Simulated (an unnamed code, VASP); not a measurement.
**One calculation of Rb3W, two programs**

```xyz
4
Lattice="5.1424 0.0000 0.0000 0.0000 5.1424 0.0000 0.0000 0.0000 5.1424" Properties=species:S:1:pos:R:3 pbc="T T T"
Rb    0.0000    2.5712    2.5712
Rb    2.5712    0.0000    2.5712
Rb    2.5712    2.5712    0.0000
W     0.0000    0.0000    0.0000
```

Alike in both runs: task relaxation of cell and atoms; functional PBE; k mesh 4 × 4 × 4; occupations gaussian, width 0.1 eV; no spin polarisation.

|  | VASP | unnamed code |
| --- | --- | --- |
| version | VASP 6.6.1 | unnamed code |
| potentials or method | VASP PAW PBE potentials, release 64 (Rb_sv, W_sv) | scalar-relativistic, plane waves, PAW |
| plane-wave cutoff (eV) | 600 | 420 |
| valence electrons in the cell | 41 | 41 |

```csv
,VASP,unnamed code,unnamed code less VASP
"gap on the k mesh at the Fermi level, each at its own relaxed structure (eV)",none,none,-
relaxed volume (Å³/atom),46.76,46.34,-0.419
relaxed length of the cell vector where the two differ most in proportion (Å),5.719,5.702,-0.0171
```

A gap of «none» marks a metal or a gap that the smearing closes.

Neither program's run includes spin-orbit coupling. Noted on VASP's run: the volume moved by over 15 %.

Run times:

|  | VASP | unnamed code |
| --- | --- | --- |
| wall time | not given | 10 s |
| run on | 1 core | 1 thread |
| processor | Intel Xeon Platinum 8488C (Sapphire Rapids) | Arm Neoverse V2 |
| launch command | `mpirun -np 1 vasp_std > vasp.out` | `dft run input.yaml --threads 1 --pin off --max-ram 2560MiB --backend cpu --events-out ev --progress --plain --runs-dir out` |

Each run was timed once on a shared host, so it is rough. The unnamed code's time covers its whole relaxation, of 5 steps. The unnamed code was a development build. These times show the scale of the cost.
